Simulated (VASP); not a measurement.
Set up this calculation in VASP 6.6.1, as the native input.

- Task: single point
- Functional: PBE
- Potentials or basis: VASP PAW PBE potentials, release 64 (Ni)
- Cutoff: 600 eV
- k mesh: 8 × 8 × 8
- Occupations: fermi-dirac, width 0.1 eV
- Spin: no spin polarisation
- Dipole correction: no
- Further INCAR settings: ALGO = Normal; EDIFF = 1e-06; NBANDS = 11

The structure of Ni lies in POSCAR:

```
Ni
1.0
   -1.3978406665      1.3978406665      1.3978406665
    1.3978406665     -1.3978406665      1.3978406665
    1.3978406665      1.3978406665     -1.3978406665
Ni
1
Direct
    0.0000000000      0.0000000000      0.0000000000
```

One way to write it, as run:

INCAR

```
PREC = Accurate
ENCUT = 600
EDIFF = 1E-6
ISMEAR = -1
SIGMA = 0.1
LREAL = False
LASPH = True
NELM = 120
ALGO = Normal
ISIF = 2
LWAVE = False
LCHARG = True
GGA = PE
LELF = True
LVHAR = True
NBANDS = 11
GGA_COMPAT = False
```

KPOINTS

```
regular mesh
0
Gamma
  8 8 8
```

Potentials or basis: VASP PAW PBE potentials, release 64 (Ni).

Run with:

```console
$ cat potpaw_PBE.64/Ni/POTCAR > POTCAR
$ mpirun -np 1 vasp_std > vasp.out
```

Results of the run:

- Pressure: 0.4 GPa
- Band gap on the k mesh: zero (band 5 reaches 9.50 eV, above the bottom of band 6 at 8.58 eV)

Caveat: the k points lie up to 0.40 Å⁻¹ apart; the run has no spin polarisation.

It took 11 s on 1 thread of Intel Xeon 8259CL, with other jobs on the host, peak memory 0.12 GiB.
